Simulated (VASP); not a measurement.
A run of VASP 6.6.1 is set up as follows.

Contents of INCAR:

```
SYSTEM = C
  PREC = Accurate
  ENCUT = 600
  EDIFF = 1E-6
  ISMEAR = -1
  SIGMA = 0.1
  LREAL = .False.
  LASPH = .True.
  NELM = 120
  ALGO = Normal
  ISIF = 2
  LWAVE = .False.
  LCHARG = .False.
  GGA = B5
  ALDAX = 1.0
  AGGAX = 1.0
  AGGAC = 1.0
  ALDAC = 0.0
  NBANDS = 16
  GGA_COMPAT = .False.
```

KPOINTS

```
regular mesh
0
Gamma
  10 10 1
  0 0 0
```

The input POSCAR:

```
C
1.0
    2.4562280000      0.0000000000      0.0000000000
   -1.2281140000      2.1271558455      0.0000000000
    0.0000000000      0.0000000000     24.1339600000
C
4
Direct
    0.0000000000      0.0000000000      0.5704690000
    0.0000000000      0.0000000000      0.4295310000
    0.3333333333      0.6666666667      0.4295250000
    0.6666666667      0.3333333333      0.5704750000
```

Potentials or basis: VASP PAW PBE potentials, release 64 (C).

Launch:

```bash
$ cat potpaw_PBE.64/C/POTCAR > POTCAR
$ mpirun -np 1 vasp_std > vasp.out
```

Question: Estimate the largest force.

Answer: 0.084 eV/Å.

Forces on the atoms (eV/Å):
```
C    0.000  0.000  0.075
C    0.000  0.000 -0.075
C    0.000  0.000 -0.084
C    0.000  0.000  0.084
```

Caveat: there is no dipole correction, which matters where the two faces differ; the PAW data sets were made with another functional, which shifts forces and pressure a little.

Timing: the BLYP single point behind this (4 atoms in its input) took 48 s on one MPI rank of Intel Xeon 6975P-C (Granite Rapids). The host was shared, so the time is rough.
